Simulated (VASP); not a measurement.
Input of a VASP 6.6.1 run:

INCAR

```
SYSTEM = Sm3Ta
PREC = Accurate ; ENCUT = 500
EDIFF = 1E-7 ; ISMEAR = 0
SIGMA = 0.1 ; LREAL = .FALSE.
LASPH = .TRUE. ; NELM = 200
ALGO = Normal ; ISIF = 3
LWAVE = .FALSE. ; LCHARG = .FALSE.
GGA = PE ; IBRION = 2
NSW = 100 ; EDIFFG = -0.01
GGA_COMPAT = .FALSE. ; NELMIN = 4
LMAXMIX = 6
```

Contents of KPOINTS:

```
regular mesh
0
G
  10 10 4
  0 0 0
```

Contents of POSCAR:

```
Sm3Ta
1.0
    3.3536522520      0.0000000000      0.0000000000
    0.0000000000      3.3536522520      0.0000000000
    0.0000000000      0.0000000000     10.2718425762
Sm Ta
3 1
Direct
    0.5000000000      0.5000000000      0.7874321827
    0.0000000000      0.0000000000      0.5000000000
    0.5000000000      0.5000000000      0.2125678173
    0.0000000000      0.0000000000      0.0000000000
```

Potentials or basis: VASP PAW PBE potentials, release 64 (Sm_3, Ta_pv), 4f in core.

Launch:

```bash
$ cat potpaw_PBE.64/Sm_3/POTCAR potpaw_PBE.64/Ta_pv/POTCAR > POTCAR
$ mpirun -np 1 vasp_std > vasp.out
```

(1) Estimate the relaxed volume.

(2) What does it give for the band gap on the k mesh?

Results:

(1) 28.97 Å³/atom.

(2) zero (bands 22 and 23 overlap by 1.31 eV).

Caveat: spin-orbit coupling is left out, which moves the levels of the heavy elements; the 4f electrons are frozen in the core, so they carry no moment and show no levels.

Cost: the PBE cell relaxation behind this (4 atoms in its input) took 4.3 min (wall time) on one MPI rank of Intel Xeon 6975P-C (Granite Rapids). The host was shared with other jobs.
